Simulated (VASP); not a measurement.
N: single point with r2SCAN

Crystal: N.

```
N
1.0
     3.73805    0.00000    0.00000
    -1.86903    3.23725    0.00000
     0.00000    0.00000    6.06699
N
2
Direct
  0.33333 0.66667 0.25000
  0.66667 0.33333 0.75000
```

This cell differs from its parent crystal: strained.

* Program: VASP 6.6.1
* Task: single point
* Functional: r2SCAN
* Potentials or basis: VASP PAW PBE potentials, release 64 (N)
* Cutoff: 520 eV
* k mesh: 15 × 15 × 8
* Occupations: gaussian, width 0.1 eV
* Spin: no spin polarisation

```json
{
  "Pressure": "-6.7 GPa",
  "Band gap on the k mesh": "zero (bands 5 and 6 overlap by 0.62 eV)"
}
```

Levels at points of the mesh, in eV from the Fermi level:
```
           k point  band 3  band 4  band 5  band 6  band 7  band 8
(0.00, 0.00, 0.00)   -0.81    0.26    0.26    0.38    0.38    0.39
(0.00, 0.00, 0.50)   -0.26   -0.26    0.32    0.32    0.32    0.32
```

Run time: 6.5 min on 1 thread of Intel(R) Xeon(R) Platinum 8488C (Sapphire Rapids) (shared host), peak memory 0.24 GiB.

Caveat: the cell differs from its parent crystal (strained); the cell stands under tension; the nearest neighbours stand farther apart than a usual bond; the PAW data sets were made with another functional, which shifts forces and pressure a little.
